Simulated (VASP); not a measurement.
# AlN in VASP: single point with PBE+D3(BJ)

Aim: the single point of AlN with PBE+D3(BJ).

Everything below comes from runs of VASP 6.6.1. Logs are shortened: lines on timing, memory, paths and dates and some standing lists are left out, and cuts for length are marked.

## (1) The cell of the first run

The cell holds a slab with vacuum, 2 atoms: a = 3.121 Å, b = 3.121 Å, c = 17.500 Å, α = 90.00°, β = 90.00°, γ = 120.00°.

## (2) Single point, PBE+D3(BJ)

INCAR reads:

```
SYSTEM = AlN
PREC = Accurate ; ENCUT = 520
EDIFF = 1E-6 ; ISMEAR = 0
SIGMA = 0.05 ; LREAL = .False.
LASPH = .True. ; NELM = 120
ALGO = Normal ; ISIF = 2
LWAVE = .False. ; LCHARG = .True.
LDIPOL = .True. ; IDIPOL = 3
DIPOL = 0.5 0.5 0.257 ; GGA = PE
IVDW = 12 ; LELF = .True.
LVHAR = .True. ; LVACPOTAV = .True.
NBANDS = 11 ; GGA_COMPAT = .False.
NELMDL = -8
```

KPOINTS reads:

```
regular mesh
0
Gamma
  9 9 1
  0 0 0
```

POSCAR reads:

```
AlN
1.0
    3.1210850460      0.0000000000      0.0000000000
   -1.5605425230      2.7029389372      0.0000000000
    0.0000000000      0.0000000000     17.5000000000
Al N
1 1
Direct
    0.3333333333      0.6666666667      0.2571428571
    0.6666666667      0.3333333333      0.2571428571
```

Potentials or basis: VASP PAW PBE potentials, release 64 (Al, N).

Launch:

```bash
> cat potpaw_PBE.64/Al/POTCAR potpaw_PBE.64/N/POTCAR > POTCAR
> mpirun -np 1 vasp_std > vasp.out
```

OUTCAR:

```text
SYSTEM = AlN
   PREC = Accurate
   ENCUT = 520
   EDIFF = 1E-6
   ISMEAR = 0
   LREAL = .False.
   LASPH = .True.
   NELM = 120
   ISIF = 2
   GGA = PE
   IVDW = 12
   NELMDL = -8
 IVDW          = 12

 ion  position               nearest neighbor table
   1  0.333  0.667  0.257-   2 1.80   2 1.80   2 1.80
   2  0.667  0.333  0.257-   1 1.80   1 1.80   1 1.80

  LATTYP: Found a hexagonal cell.
 ALAT       =     3.1210850460
 C/A-ratio  =     5.6070243976

  Lattice vectors:

 A1 = (   3.1210850460,   0.0000000000,   0.0000000000)
 A2 = (  -1.5605425230,   2.7029389372,   0.0000000000)
 A3 = (   0.0000000000,   0.0000000000,  17.5000000000)

Analysis of symmetry for initial positions (statically):
=====================================================================
 Subroutine PRICEL returns:
 Original cell was already a primitive cell.

 Routine SETGRP: Setting up the symmetry group for a
 hexagonal supercell.

 Subroutine GETGRP returns: Found 12 space group operations
 (whereof  6 operations were pure point group operations)
 out of a pool of 24 trial point group operations.

The static configuration has the point symmetry C_3v.
 The point group associated with its full space group is D_3h.

Analysis of symmetry for dynamics (positions and initial velocities):
=====================================================================
 Subroutine PRICEL returns:
 Original cell was already a primitive cell.

 Routine SETGRP: Setting up the symmetry group for a
 hexagonal supercell.

 Subroutine GETGRP returns: Found 12 space group operations
 (whereof  6 operations were pure point group operations)
 out of a pool of 24 trial point group operations.

The dynamic configuration has the point symmetry C_3v.
 The point group associated with its full space group is D_3h.

 Subroutine INISYM returns: Found 12 space group operations
 (whereof  6 operations are pure point group operations),
 and found     1 'primitive' translations

----------------------------------------------------------------------------------------

                                     Primitive cell

  volume of cell :     147.6318

  direct lattice vectors                    reciprocal lattice vectors
     3.121085046  0.000000000  0.000000000     0.320401394  0.184983831  0.000000000
    -1.560542523  2.702938937  0.000000000     0.000000000  0.369967662  0.000000000
     0.000000000  0.000000000 17.500000000     0.000000000  0.000000000  0.057142857

  length of vectors
     3.121085046  3.121085046 17.500000000     0.369967662  0.369967662  0.057142857

  position of ions in fractional coordinates (direct lattice)
     0.333333333  0.666666667  0.257142857
     0.666666667  0.333333333  0.257142857

  ion indices of the primitive-cell ions
   primitive index   ion index
                 1           1
                 2           2

----------------------------------------------------------------------------------------

 KPOINTS: regular mesh

Automatic generation of k-mesh.
 Grid dimensions read from file:
 generate k-points for:    9    9    1

 Generating k-lattice:

  Cartesian coordinates                     Fractional coordinates (reciprocal lattice)
     0.035600155  0.020553759  0.000000000     0.111111111 -0.000000000  0.000000000
     0.000000000  0.041107518  0.000000000     0.000000000  0.111111111  0.000000000
     0.000000000  0.000000000  0.057142857     0.000000000  0.000000000  1.000000000

  Length of vectors
     0.041107518  0.041107518  0.057142857

  Shift w.r.t. Gamma in fractional coordinates (k-lattice)
     0.000000000  0.000000000  0.000000000

 Subroutine IBZKPT returns following result:
 ===========================================

 Found     12 irreducible k-points:

 Following reciprocal coordinates:
            Coordinates               Weight
  0.000000  0.000000  0.000000      1.000000
  0.111111 -0.000000  0.000000      6.000000
  0.222222 -0.000000  0.000000      6.000000
  0.333333  0.000000  0.000000      6.000000
  0.444444 -0.000000  0.000000      6.000000
  0.111111  0.111111  0.000000      6.000000
  0.222222  0.111111  0.000000     12.000000
  0.333333  0.111111  0.000000     12.000000
  0.444444  0.111111  0.000000      6.000000
  0.222222  0.222222  0.000000      6.000000
  0.333333  0.222222  0.000000     12.000000
  0.333333  0.333333  0.000000      2.000000
   k-points           NKPTS =     12   k-points in BZ     NKDIM =     12   number of bands    NBANDS=     11
   number of dos      NEDOS =    301   number of ions     NIONS =      2
   total plane-waves  NPLWV =  80640
   dimension x,y,z NGX =    24 NGY =   24 NGZ =  140
   dimension x,y,z NGXF=    48 NGYF=   48 NGZF=  280
   ions per type =               1   1
   NGX,Y,Z   is equivalent  to a cutoff of  12.78, 12.78, 13.30 a.u.
   NGXF,Y,Z  is equivalent  to a cutoff of  25.57, 25.57, 26.60 a.u.
 SYSTEM =  AlN
   PREC   = accura    normal or accurate (medium, high low for compatibility)
   ISTART =      0    job   : 0-new  1-cont  2-samecut
   ICHARG =      2    charge: 1-file 2-atom 10-const
   ISPIN  =      1    spin polarized calculation?
   LNONCOLLINEAR =      F non collinear calculations
   LSORBIT =      F    spin-orbit coupling
   LASPH  =      T    aspherical Exc in radial PAW
   ENCUT  =  520.0 eV  38.22 Ry    6.18 a.u.   5.80  5.80 32.54*2*pi/ulx,y,z
   NELM   =    120;   NELMIN=  2; NELMDL= -8     # of ELM steps
   EDIFF  = 0.1E-05   stopping-criterion for ELM
   LREAL  =      F    real-space projection
   EDIFFG = 0.1E-04   stopping-criterion for IOM
   NSW    =      0    number of steps for IOM
   IBRION =     -1    ionic relax: 0-MD 1-quasi-New 2-CG
   NFREE  =      0    steps in history (QN), initial steepest desc. (CG)
   ISIF   =      2    stress and relaxation
   ISYM   =      2    0-nonsym 1-usesym 2-fastsym
   POTIM  = 0.5000    time-step for ionic-motion
   TEBEG  =    0.0;   TEEND  =   0.0 temperature during run
   PSTRESS=    0.0 pullay stress
   NELECT =       8.0000    total number of electrons
   NUPDOWN=      -1.0000    fix difference up-down
   EMIN   =  10.00;   EMAX   =-10.00  energy-range for DOS
   EFERMI =   0.00;   METHOD = LEGACY
   ISMEAR =     0;   SIGMA  =   0.05  broadening in eV -4-tet -1-fermi 0-gaus
   EFERMI_NEDOS =   21; number of points for ismear=-14 and -15
   IALGO  =     38    algorithm
   IMIX   =      4    mixing-type and parameters
     AMIX     =   0.40;   BMIX     =  1.00
     AMIX_MAG =   1.60;   BMIX_MAG =  1.00
  volume/ion in A,a.u.               =      73.82       498.13
  Fermi-wavevector in a.u.,A,eV,Ry     =   0.619505  1.170695  5.221733  0.383787
  Thomas-Fermi vector in A             =   1.678326
   LORBIT       =      0    0 simple, 1 ext, 2 COOP (PROOUT), +10 PAW based schemes
   GGA     = PE    functional components
   LHFCALC =     F    Hartree Fock is set to
   AEXX    =    0.0000 exact exchange contribution
   IVDW    =    12    specifies the selected vdW correction
   LEPSILON=     F    determine dielectric tensor
   LRPA    =     F    only Hartree local field effects (RPA)
 non-spin polarized calculation
 Gauss-broadening in eV      SIGMA  =   0.05
  energy-cutoff  :      520.00
  volume of cell :      147.63
 maximum number of plane-waves:      4006
 NGX is ok and might be reduce to    24
   NGX = 11   NGY = 11   NGZ = 65

 dipolmoment           0.000000      0.000000      0.000128 electrons x Angstroem

 number of electron       7.9999999 magnetization

 dipolmoment           0.000000      0.000000     -0.000004 electrons x Angstroem

 Free energy of the ion-electron system (eV)
  ---------------------------------------------------
  ext. energy  EPLUGINS =         0.00000000
  ---------------------------------------------------
  free energy    TOTEN  =       -13.86841932 eV

  energy without entropy =      -13.86841932  energy(sigma->0) =      -13.86841932

 E-fermi :  -3.4542     XC(G=0):  -2.3839

 val. band max:       -3.7043439895   @ k =   0.3333   0.3333   0.0000
 cond. band min:      -0.7825207747   @ k =   0.0000   0.0000   0.0000
 fundamental gap:      2.9218232149
 Fermi energy:        -3.4541750036

 k-point     1 :       0.0000    0.0000    0.0000
  band No.  band energies     occupation
      1     -17.4023      2.00000
      2      -5.9718      2.00000
      3      -4.4139      2.00000
      4      -4.4139      2.00000
      5      -0.7825      0.00000
      6       1.1966      0.00000
      7       1.6298      0.00000
      8       2.6666      0.00000
      9       2.9091      0.00000
     10       4.7957      0.00000
     11       5.0691      0.00000

 k-point     2 :       0.1111   -0.0000    0.0000
  band No.  band energies     occupation
      1     -17.2703      2.00000
      2      -5.8031      2.00000
      3      -5.0569      2.00000
      4      -4.5110      2.00000
      5      -0.3496      0.00000
      6       1.3909      0.00000
      7       1.9051      0.00000
      8       2.9842      0.00000
      9       3.0857      0.00000
     10       5.1096      0.00000
     11       5.1503      0.00000

 k-point     3 :       0.2222   -0.0000    0.0000
  band No.  band energies     occupation
      1     -16.9077      2.00000
      2      -6.3612      2.00000
      3      -5.3260      2.00000
      4      -4.7422      2.00000
      5       0.5600      0.00000
      6       1.8724      0.00000
      7       2.6851      0.00000
      8       3.5388      0.00000
      9       3.7870      0.00000
     10       5.3664      0.00000
     11       5.5587      0.00000

 k-point     4 :       0.3333    0.0000    0.0000
  band No.  band energies     occupation
      1     -16.4300      2.00000
      2      -7.6338      2.00000
      3      -4.9838      2.00000
      4      -4.6553      2.00000
      5       1.6312      0.00000
      6       2.0890      0.00000
      7       3.8391      0.00000
      8       4.2388      0.00000
      9       4.4665      0.00000
     10       5.5459      0.00000
     11       5.9351      0.00000

 k-point     5 :       0.4444   -0.0000    0.0000
  band No.  band energies     occupation
      1     -16.0634      2.00000
      2      -8.4346      2.00000
      3      -5.1311      2.00000
      4      -4.0888      2.00000
      5       1.7082      0.00000
      6       2.3803      0.00000
      7       4.4578      0.00000
      8       5.4635      0.00000
      9       5.7211      0.00000
     10       6.4880      0.00000
     11       6.7851      0.00000

 k-point     6 :       0.1111    0.1111    0.0000
  band No.  band energies     occupation
      1     -17.0225      2.00000
      2      -5.9386      2.00000
      3      -5.4795      2.00000
      4      -4.7549      2.00000
      5       0.3084      0.00000
      6       1.7352      0.00000
      7       2.4346      0.00000
      8       3.4029      0.00000
      9       3.5646      0.00000
     10       5.3015      0.00000
     11       5.6589      0.00000

 k-point     7 :       0.2222    0.1111    0.0000
  band No.  band energies     occupation
      1     -16.5978      2.00000
      2      -7.0790      2.00000
      3      -5.1556      2.00000
      4      -4.8988      2.00000
      5       1.3365      0.00000
      6       2.1337      0.00000
      7       3.4468      0.00000
      8       3.9646      0.00000
      9       4.5130      0.00000
     10       5.4408      0.00000
     11       5.7205      0.00000

 k-point     8 :       0.3333    0.1111    0.0000
  band No.  band energies     occupation
      1     -16.1619      2.00000
      2      -8.0329      2.00000
      3      -5.4810      2.00000
      4      -4.2521      2.00000
      5       1.9997      0.00000
      6       2.4593      0.00000
      7       4.4959      0.00000
      8       4.9785      0.00000
      9       5.0930      0.00000
     10       6.1569      0.00000
     11       6.4526      0.00000

 k-point     9 :       0.4444    0.1111    0.0000
  band No.  band energies     occupation
      1     -15.9672      2.00000
      2      -8.4139      2.00000
      3      -5.6021      2.00000
      4      -3.9374      2.00000
      5       1.7537      0.00000
      6       2.9690      0.00000
      7       4.7425      0.00000
      8       5.7830      0.00000
      9       6.3797      0.00000
     10       6.9754      0.00000
     11       7.2996      0.00000

 k-point    10 :       0.2222    0.2222    0.0000
  band No.  band energies     occupation
      1     -16.2037      2.00000
      2      -7.6691      2.00000
      3      -5.9099      2.00000
      4      -4.3219      2.00000
      5       2.1971      0.00000
      6       2.5242      0.00000
      7       4.6978      0.00000
      8       4.8646      0.00000
      9       5.1818      0.00000
     10       5.8126      0.00000
     11       6.3626      0.00000

 k-point    11 :       0.3333    0.2222    0.0000
  band No.  band energies     occupation
      1     -15.9151      2.00000
      2      -7.9922      2.00000
      3      -6.4729      2.00000
      4      -3.8652      2.00000
      5       2.1156      0.00000
      6       3.7191      0.00000
      7       5.0590      0.00000
      8       5.2855      0.00000
      9       6.3942      0.00000
     10       6.6252      0.00000
     11       7.1347      0.00000

 k-point    12 :       0.3333    0.3333    0.0000
  band No.  band energies     occupation
      1     -15.8150      2.00000
      2      -7.5399      2.00000
      3      -7.3171      2.00000
      4      -3.7043      2.00000
      5       2.3327      0.00000
      6       4.4147      0.00000
      7       4.6098      0.00000
      8       5.4726      0.00000
      9       6.9458      0.00000
     10       7.8069      0.00000
     11       8.2269      0.00000

------------------------ aborting loop because EDIFF is reached ----------------------------------------

 Edisp (eV)   -0.18523

 E8    (eV) :    -0.0761

  FORCE on cell =-STRESS in cart. coord.  units (eV):
  Direction    XX          YY          ZZ          XY          YZ          ZX
  --------------------------------------------------------------------------------------
  -------------------------------------------------------------------------------------
  Total      -0.01569    -0.01569    -0.01304    -0.00000     0.00000     0.00000
  in kB      -0.17027    -0.17027    -0.14150    -0.00000     0.00000     0.00000
  external pressure =       -0.16 kB  Pullay stress =        0.00 kB

 VOLUME and BASIS-vectors are now :
 -----------------------------------------------------------------------------
  energy-cutoff  :      520.00
  volume of cell :      147.63
      direct lattice vectors                 reciprocal lattice vectors
     3.121085046  0.000000000  0.000000000     0.320401394  0.184983831  0.000000000
    -1.560542523  2.702938937  0.000000000     0.000000000  0.369967662  0.000000000
     0.000000000  0.000000000 17.500000000     0.000000000  0.000000000  0.057142857

 POSITION                                       TOTAL-FORCE (eV/Angst)
 -----------------------------------------------------------------------------------
     -0.00000      1.80196      4.50000         0.000000      0.000000      0.000000
      1.56054      0.90098      4.50000        -0.000000     -0.000000     -0.000000
 -----------------------------------------------------------------------------------
    total drift:                               -0.000001      0.000000     -0.000041

  FREE ENERGIE OF THE ION-ELECTRON SYSTEM (eV)
  ---------------------------------------------------
  free  energy   TOTEN  =       -14.0536534519 eV

  energy  without entropy=      -14.0536534519  energy(sigma->0) =      -14.05365345

 vacuum level on the upper side and lower side of the slab         1.614         1.614
```

Wall time 52 s (1 thread of Intel Xeon 8259CL, shared host); peak memory 0.27 GiB.

Results:

```
Free energy                : -14.0537 eV
Band gap on the k mesh     : 2.92 eV, indirect (least direct gap 3.63 eV)
Dispersion energy per atom : -0.093 eV
```
